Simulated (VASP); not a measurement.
# MnO (Fm-3m) in VASP: further runs

MnO is run at these levels: PBE+U; tasks: single point.

Everything below comes from runs of VASP 6.6.1. Logs are shortened: lines on timing, memory, paths and dates and some standing lists are left out, and cuts for length are marked.

## 1. The cell of the first run

It takes space group Fm-3m (No. 225, cubic). The conventional cell has a = 4.444 Å, b = 4.444 Å, c = 4.444 Å, α = 90.00°, β = 90.00°, γ = 90.00°. Mn (site symmetry m-3m) has 6 O at 2.22 Å within 2.9 Å. O (site symmetry m-3m) has 6 Mn at 2.22 Å within 2.9 Å.

## 2. Single point, PBE+U, collinear spin, ferromagnetic start

INCAR

```
SYSTEM = MnO
  PREC = Accurate
  ENCUT = 600
  EDIFF = 1E-6
  ISMEAR = 0
  SIGMA = 0.05
  LREAL = .FALSE.
  LASPH = .TRUE.
  NELM = 200
  ALGO = Normal
  ISIF = 2
  LWAVE = .FALSE.
  LCHARG = .FALSE.
  ISPIN = 2
  MAGMOM = 4.66 0
  LORBIT = 11
  LMAXMIX = 4
  LDAU = .TRUE.
  LDAUTYPE = 2
  LDAUL = 2 -1
  LDAUU = 1.9 0
  LDAUJ = 0 0
  LDAUPRINT = 1
  GGA = PE
  NBANDS = 20
  GGA_COMPAT = .FALSE.
```

KPOINTS

```
regular mesh
0
G
  12 12 12
  0 0 0
```

POSCAR

```
MnO
1.0
    0.0000000000      2.2220003343      2.2220003343
    2.2220003343      0.0000000000      2.2220003343
    2.2220003343      2.2220003343      0.0000000000
Mn O
1 1
Direct
    0.0000000000      0.0000000000      0.0000000000
    0.5000000000      0.5000000000      0.5000000000
```

Potentials or basis: VASP PAW PBE potentials, release 64 (Mn_pv, O).

Run with:

```console
> cat potpaw_PBE.64/Mn_pv/POTCAR potpaw_PBE.64/O/POTCAR > POTCAR
> mpirun -np 1 vasp_std > vasp.out
```

OUTCAR:

```text
SYSTEM = MnO
   PREC = Accurate
   ENCUT = 600
   EDIFF = 1E-6
   ISMEAR = 0
   LREAL = .FALSE.
   LASPH = .TRUE.
   NELM = 200
   ISIF = 2
   ISPIN = 2
   LORBIT = 11
   GGA = PE

 ion  position               nearest neighbor table
   1  0.000  0.000  0.000-   2 2.22   2 2.22   2 2.22   2 2.22   2 2.22   2 2.22
   2  0.500  0.500  0.500-   1 2.22   1 2.22   1 2.22   1 2.22   1 2.22   1 2.22

  LATTYP: Found a face centered cubic cell.
 ALAT       =     4.4440006686

  Lattice vectors:

 A1 = (   0.0000000000,   2.2220003343,   2.2220003343)
 A2 = (   2.2220003343,   0.0000000000,   2.2220003343)
 A3 = (   2.2220003343,   2.2220003343,   0.0000000000)

Analysis of symmetry for initial positions (statically):
=====================================================================
 Subroutine PRICEL returns:
 Original cell was already a primitive cell.

 Routine SETGRP: Setting up the symmetry group for a
 face centered cubic supercell.

 Subroutine GETGRP returns: Found 48 space group operations
 (whereof 48 operations were pure point group operations)
 out of a pool of 48 trial point group operations.

The static configuration has the point symmetry O_h .

Analysis of symmetry for dynamics (positions and initial velocities):
=====================================================================
 Subroutine PRICEL returns:
 Original cell was already a primitive cell.

 Routine SETGRP: Setting up the symmetry group for a
 face centered cubic supercell.

 Subroutine GETGRP returns: Found 48 space group operations
 (whereof 48 operations were pure point group operations)
 out of a pool of 48 trial point group operations.

The dynamic configuration has the point symmetry O_h .

Analysis of structural, dynamic, and magnetic symmetry:
=====================================================================
 Subroutine PRICEL returns:
 Original cell was already a primitive cell.

 Routine SETGRP: Setting up the symmetry group for a
 face centered cubic supercell.

 Subroutine GETGRP returns: Found 48 space group operations
 (whereof 48 operations were pure point group operations)
 out of a pool of 48 trial point group operations.

The overall configuration has the point symmetry O_h .

 Subroutine INISYM returns: Found 48 space group operations
 (whereof 48 operations are pure point group operations),
 and found     1 'primitive' translations

----------------------------------------------------------------------------------------

                                     Primitive cell

  volume of cell :      21.9413

  direct lattice vectors                    reciprocal lattice vectors
     0.000000000  2.222000334  2.222000334    -0.225022468  0.225022468  0.225022468
     2.222000334  0.000000000  2.222000334     0.225022468 -0.225022468  0.225022468
     2.222000334  2.222000334  0.000000000     0.225022468  0.225022468 -0.225022468

  length of vectors
     3.142383008  3.142383008  3.142383008     0.389750348  0.389750348  0.389750348

  position of ions in fractional coordinates (direct lattice)
     0.000000000  0.000000000  0.000000000
     0.500000000  0.500000000  0.500000000

  ion indices of the primitive-cell ions
   primitive index   ion index
                 1           1
                 2           2

----------------------------------------------------------------------------------------

 KPOINTS: regular mesh

Automatic generation of k-mesh.
 Grid dimensions read from file:
 generate k-points for:   12   12   12

 Generating k-lattice:

  Cartesian coordinates                     Fractional coordinates (reciprocal lattice)
    -0.018751872  0.018751872  0.018751872     0.083333333  0.000000000  0.000000000
     0.018751872 -0.018751872  0.018751872     0.000000000  0.083333333  0.000000000
     0.018751872  0.018751872 -0.018751872     0.000000000  0.000000000  0.083333333

  Length of vectors
     0.032479196  0.032479196  0.032479196

  Shift w.r.t. Gamma in fractional coordinates (k-lattice)
     0.000000000  0.000000000  0.000000000

 Subroutine IBZKPT returns following result:
 ===========================================

 Found     72 irreducible k-points:

 Following reciprocal coordinates:
            Coordinates               Weight
  0.000000  0.000000  0.000000      1.000000
  0.083333  0.000000  0.000000      8.000000
  0.166667  0.000000  0.000000      8.000000
  0.250000  0.000000  0.000000      8.000000
  0.333333  0.000000  0.000000      8.000000
  0.416667  0.000000  0.000000      8.000000
[... 16 lines left out ...]
  0.500000  0.166667  0.000000     24.000000
 -0.416667  0.166667  0.000000     24.000000
 [... further k-points ...]
   k-points           NKPTS =     72   k-points in BZ     NKDIM =     72   number of bands    NBANDS=     20
   number of dos      NEDOS =    301   number of ions     NIONS =      2
   total plane-waves  NPLWV =  21952
   dimension x,y,z NGX =    28 NGY =   28 NGZ =   28
   dimension x,y,z NGXF=    56 NGYF=   56 NGZF=   56
   ions per type =               1   1
   NGX,Y,Z   is equivalent  to a cutoff of  14.81, 14.81, 14.81 a.u.
   NGXF,Y,Z  is equivalent  to a cutoff of  29.63, 29.63, 29.63 a.u.
 SYSTEM =  MnO
   PREC   = accura    normal or accurate (medium, high low for compatibility)
   ISTART =      0    job   : 0-new  1-cont  2-samecut
   ICHARG =      2    charge: 1-file 2-atom 10-const
   ISPIN  =      2    spin polarized calculation?
   LNONCOLLINEAR =      F non collinear calculations
   LSORBIT =      F    spin-orbit coupling
   LASPH  =      T    aspherical Exc in radial PAW
   ENCUT  =  600.0 eV  44.10 Ry    6.64 a.u.   6.28  6.28  6.28*2*pi/ulx,y,z
   NELM   =    200;   NELMIN=  2; NELMDL= -5     # of ELM steps
   EDIFF  = 0.1E-05   stopping-criterion for ELM
   LREAL  =      F    real-space projection
   EDIFFG = 0.1E-04   stopping-criterion for IOM
   NSW    =      0    number of steps for IOM
   IBRION =     -1    ionic relax: 0-MD 1-quasi-New 2-CG
   NFREE  =      0    steps in history (QN), initial steepest desc. (CG)
   ISIF   =      2    stress and relaxation
   ISYM   =      2    0-nonsym 1-usesym 2-fastsym
   POTIM  = 0.5000    time-step for ionic-motion
   TEBEG  =    0.0;   TEEND  =   0.0 temperature during run
   PSTRESS=    0.0 pullay stress
   NELECT =      19.0000    total number of electrons
   NUPDOWN=      -1.0000    fix difference up-down
   EMIN   =  10.00;   EMAX   =-10.00  energy-range for DOS
   EFERMI =   0.00;   METHOD = LEGACY
   ISMEAR =     0;   SIGMA  =   0.05  broadening in eV -4-tet -1-fermi 0-gaus
   EFERMI_NEDOS =   21; number of points for ismear=-14 and -15
   IALGO  =     38    algorithm
   IMIX   =      4    mixing-type and parameters
     AMIX     =   0.40;   BMIX     =  1.00
     AMIX_MAG =   1.60;   BMIX_MAG =  1.00
  volume/ion in A,a.u.               =      10.97        74.03
  Fermi-wavevector in a.u.,A,eV,Ry     =   1.560409  2.948746 33.128523  2.434878
  Thomas-Fermi vector in A             =   2.663626
   LORBIT       =     11    0 simple, 1 ext, 2 COOP (PROOUT), +10 PAW based schemes
 LDA+U is selected, type is set to LDAUTYPE =  2
   angular momentum for each species LDAUL =     2   -1
   U (eV)           for each species LDAUU =   1.9  0.0
   J (eV)           for each species LDAUJ =   0.0  0.0
   GGA     = PE    functional components
   LHFCALC =     F    Hartree Fock is set to
   AEXX    =    0.0000 exact exchange contribution
   IVDW    =     0    specifies the selected vdW correction
   LEPSILON=     F    determine dielectric tensor
   LRPA    =     F    only Hartree local field effects (RPA)
 spin polarized calculation
 Gauss-broadening in eV      SIGMA  =   0.05
  energy-cutoff  :      600.00
  volume of cell :       21.94
 maximum number of plane-waves:       754
 NGX is ok and might be reduce to    28

atom =   1  type =  1  l = 2

 onsite density matrix

spin component  1

  0.9339 -0.0000 -0.0000  0.0000  0.0000
 -0.0000  0.9339  0.0000 -0.0000  0.0000
 -0.0000  0.0000  0.9707  0.0000  0.0000
  0.0000 -0.0000  0.0000  0.9339  0.0000
  0.0000  0.0000  0.0000  0.0000  0.9707

spin component  2

  0.0230  0.0000  0.0000  0.0000 -0.0000
  0.0000  0.0230 -0.0000  0.0000  0.0000
  0.0000 -0.0000  0.0852 -0.0000 -0.0000
  0.0000  0.0000 -0.0000  0.0230 -0.0000
 -0.0000  0.0000 -0.0000 -0.0000  0.0852

 occupancies and eigenvectors

  o =  0.0230  v =  0.0000  0.0000  0.0000  0.0000  0.0000  0.0583 -0.0058 -0.0000 -0.9983 -0.0000      0.0000  0.0000  0.0000  0.0000  0.0000  0.0000  0.0000  0.0000  0.0000  0.0000
  o =  0.0230  v =  0.0000  0.0000  0.0000  0.0000  0.0000  0.9983  0.0000 -0.0000  0.0583  0.0000      0.0000  0.0000  0.0000  0.0000  0.0000  0.0000  0.0000  0.0000  0.0000  0.0000
  o =  0.0230  v =  0.0000  0.0000  0.0000  0.0000  0.0000 -0.0003 -1.0000 -0.0000  0.0058  0.0000      0.0000  0.0000  0.0000  0.0000  0.0000  0.0000  0.0000  0.0000  0.0000  0.0000
  o =  0.0852  v =  0.0000  0.0000  0.0000  0.0000  0.0000 -0.0000 -0.0000 -0.3082  0.0000 -0.9513      0.0000  0.0000  0.0000  0.0000  0.0000  0.0000  0.0000  0.0000  0.0000  0.0000
  o =  0.0852  v =  0.0000  0.0000  0.0000  0.0000  0.0000  0.0000 -0.0000  0.9513  0.0000 -0.3082      0.0000  0.0000  0.0000  0.0000  0.0000  0.0000  0.0000  0.0000  0.0000  0.0000
  o =  0.9339  v =  0.0000 -0.9949  0.0000  0.1009  0.0000  0.0000  0.0000  0.0000  0.0000  0.0000      0.0000  0.0000  0.0000  0.0000  0.0000  0.0000  0.0000  0.0000  0.0000  0.0000
  o =  0.9339  v =  1.0000  0.0000  0.0000  0.0000  0.0000  0.0000  0.0000  0.0000  0.0000  0.0000      0.0000  0.0000  0.0000  0.0000  0.0000  0.0000  0.0000  0.0000  0.0000  0.0000
  o =  0.9339  v =  0.0000 -0.1009  0.0000 -0.9949  0.0000  0.0000  0.0000  0.0000  0.0000  0.0000      0.0000  0.0000  0.0000  0.0000  0.0000  0.0000  0.0000  0.0000  0.0000  0.0000
  o =  0.9707  v =  0.0000  0.0000 -0.0993  0.0000  0.9951  0.0000  0.0000  0.0000  0.0000  0.0000      0.0000  0.0000  0.0000  0.0000  0.0000  0.0000  0.0000  0.0000  0.0000  0.0000
  o =  0.9707  v =  0.0000  0.0000  0.9951  0.0000  0.0993  0.0000  0.0000  0.0000  0.0000  0.0000      0.0000  0.0000  0.0000  0.0000  0.0000  0.0000  0.0000  0.0000  0.0000  0.0000

 number of electron      18.9999998 magnetization       5.0000364

 Free energy of the ion-electron system (eV)
  ---------------------------------------------------
  ext. energy  EPLUGINS =         0.00000000
  ---------------------------------------------------
  free energy    TOTEN  =       -15.89347988 eV

  energy without entropy =      -15.89343529  energy(sigma->0) =      -15.89345759

 E-fermi :   7.3914     XC(G=0): -11.8236

 val. band max:        7.3392445507   @ k =   0.5000   0.0000   0.0000
 cond. band min:       7.5112173869   @ k =   0.5000   0.5000   0.0000
 fundamental gap:      0.1719728361
 Fermi energy:         7.3914210361

 spin component 1

 k-point     1 :       0.0000    0.0000    0.0000
  band No.  band energies     occupation
      1     -42.8312      1.00000
      2     -42.8312      1.00000
      3     -42.8312      1.00000
      4     -12.5425      1.00000
      5       3.5588      1.00000
      6       3.5588      1.00000
[... 12 lines left out ...]
     19      27.2715      0.00000
[... 513 lines left out ...]
      4     -11.5240      1.00000
      5      -0.3385      1.00000
      6       1.1740      1.00000
[... 12 lines left out ...]
     19      28.7022      0.00000
     20      31.9302      0.00000

 [... further k-points ...]

 spin component 2

 k-point     1 :       0.0000    0.0000    0.0000
  band No.  band energies     occupation
      1     -37.9327      1.00000
      2     -37.9327      1.00000
      3     -37.9327      1.00000
      4     -12.0960      1.00000
      5       4.3896      1.00000
      6       4.3896      1.00000
[... 12 lines left out ...]
     19      29.7823      0.00000
[... 513 lines left out ...]
      4     -11.1035      1.00000
      5       0.7688      1.00000
      6       2.6770      1.00000
[... 12 lines left out ...]
     19      30.6208      0.00000
     20      32.8706      0.00000

 [... further k-points ...]

------------------------ aborting loop because EDIFF is reached ----------------------------------------

  FORCE on cell =-STRESS in cart. coord.  units (eV):
  Direction    XX          YY          ZZ          XY          YZ          ZX
  --------------------------------------------------------------------------------------
  -------------------------------------------------------------------------------------
  Total        0.8723155      0.8723155      0.8723155      0.0000000      0.0000000      0.0000000
  in kB       63.6974150     63.6974150     63.6974150      0.0000000      0.0000000      0.0000000
  external PRESSURE =      63.6974150 kB  Pullay stress =       0.0000000 kB

 VOLUME and BASIS-vectors are now :
 -----------------------------------------------------------------------------
  energy-cutoff  :      600.00
  volume of cell :       21.94
      direct lattice vectors                 reciprocal lattice vectors
     0.000000000  2.222000334  2.222000334    -0.225022468  0.225022468  0.225022468
     2.222000334  0.000000000  2.222000334     0.225022468 -0.225022468  0.225022468
     2.222000334  2.222000334  0.000000000     0.225022468  0.225022468 -0.225022468

 POSITION                                       TOTAL-FORCE (eV/Angst)
 -----------------------------------------------------------------------------------
      0.00000      0.00000      0.00000         0.000000     -0.000000      0.000000
      2.22200      2.22200      2.22200        -0.000000      0.000000     -0.000000
 -----------------------------------------------------------------------------------
    total drift:                                0.000000      0.000000      0.000000

  FREE ENERGIE OF THE ION-ELECTRON SYSTEM (eV)
  ---------------------------------------------------
  free  energy   TOTEN  =       -15.8934798789 eV

  energy  without entropy=      -15.8934352946  energy(sigma->0) =      -15.89345759

 total charge

# of ion       s       p       d       tot
------------------------------------------
    1        0.206   6.182   4.963  11.351
    2        1.553   3.446   0.000   4.999
--------------------------------------------------
tot          1.760   9.628   4.963  16.350

 magnetization (x)

# of ion       s       p       d       tot
------------------------------------------
    1        0.034   0.027   4.497   4.557
    2        0.027   0.171   0.000   0.199
--------------------------------------------------
tot          0.061   0.198   4.497   4.755
```

Wall time 2.4 min (1 thread of Intel Xeon 8481C, shared host); peak memory 0.21 GiB.

What came out:

```
Free energy                                           : -15.8935 eV
Pressure                                              : 6.4 GPa
Band gap on the k mesh                                : zero (filled and empty bands overlap)
Net moment                                            : 5.00 μB per cell
Site moments                                          : Mn +4.56; O +0.20 μB
Valence electrons inside the program's atomic spheres : Mn 11.35; O 5.00
```

Eigenvalues of the final occupation matrices:
```
    site  spin  trace               eigenvalues
site 1 d     1   4.74  0.93 0.93 0.93 0.97 0.97
site 1 d     2   0.24  0.02 0.02 0.02 0.09 0.09
```

Caveat: the cell stands under pressure; a cell with one magnetic atom can't hold antiferromagnetic order, which such compounds often take. The state reached can hang on the start; a lower one may exist.

## 3. Single point, PBE+U, collinear spin, ferromagnetic start

INCAR

```
  PREC = Accurate
  ENCUT = 600
  EDIFF = 1E-6
  ISMEAR = 0
  SIGMA = 0.05
  LREAL = False
  LASPH = True
  NELM = 200
  ALGO = Normal
  ISIF = 2
  LWAVE = False
  LCHARG = True
  ISPIN = 2
  MAGMOM = 4.66 0
  LORBIT = 11
  LMAXMIX = 4
  LDAU = True
  LDAUTYPE = 2
  LDAUL = 2 -1
  LDAUU = 1.9 0
  LDAUJ = 0 0
  LDAUPRINT = 1
  GGA = PE
  LELF = True
  LVHAR = True
  NBANDS = 20
  GGA_COMPAT = False
```

KPOINTS

```
regular mesh
0
Gamma
  12 12 12
```

POSCAR is that of step 2.

Potentials or basis: VASP PAW PBE potentials, release 64 (Mn_pv, O).

Run with:

```console
> cat potpaw_PBE.64/Mn_pv/POTCAR potpaw_PBE.64/O/POTCAR > POTCAR
> mpirun -np 1 vasp_std > vasp.out
```

Run time: 3 min. Hardware: 1 thread of Intel Xeon 8481C, shared host; peak memory 0.21 GiB.

The run converged. Its results:

```yaml
Free_energy: -15.8935 eV
Pressure: 6.4 GPa
Band_gap_on_the_k_mesh: zero (filled and empty bands overlap)
Net_moment: 5.00 μB per cell
Site_moments: Mn +4.56; O +0.20 μB
Valence_electrons_inside_the_program's_atomic_spheres: Mn 11.35; O 5.00
```

Levels at points of the mesh, in eV from the Fermi level:
Spin up:
```tsv
k point	band 9	band 10	band 11	band 12	band 13	band 14	band 15	band 16
(0.00, 0.00, 0.00)	-3.39	-3.38	-3.38	-3.38	-0.31	14.11	16.20	16.20
(0.50, 0.00, 0.00)	-2.98	-2.36	-0.05	-0.05	3.66	7.97	12.05	12.05
(0.50, 0.50, 0.00)	-2.99	-2.72	-2.72	-2.59	5.17	8.10	10.25	13.88
```
Spin down:
```tsv
k point	band 5	band 6	band 7	band 8	band 9	band 10
(0.00, 0.00, 0.00)	-3.00	-3.00	-3.00	1.10	1.85	1.85
(0.50, 0.00, 0.00)	-7.01	-4.36	-4.36	3.01	3.17	3.17
(0.50, 0.50, 0.00)	-6.11	-4.00	-4.00	0.12	3.07	3.21
```

Eigenvalues of the final occupation matrices:
| site | spin | trace | eigenvalues |
| --- | --- | --- | --- |
| site 1 d | 1 | 4.74 | 0.93 0.93 0.93 0.97 0.97 |
| site 1 d | 2 | 0.24 | 0.02 0.02 0.02 0.09 0.09 |

Caveat: the cell stands under pressure; a cell with one magnetic atom can't hold antiferromagnetic order, which such compounds often take. The state reached can hang on the start; a lower one may exist.

The gap in the log of VASP goes by the Fermi energy; the results here count the filled bands.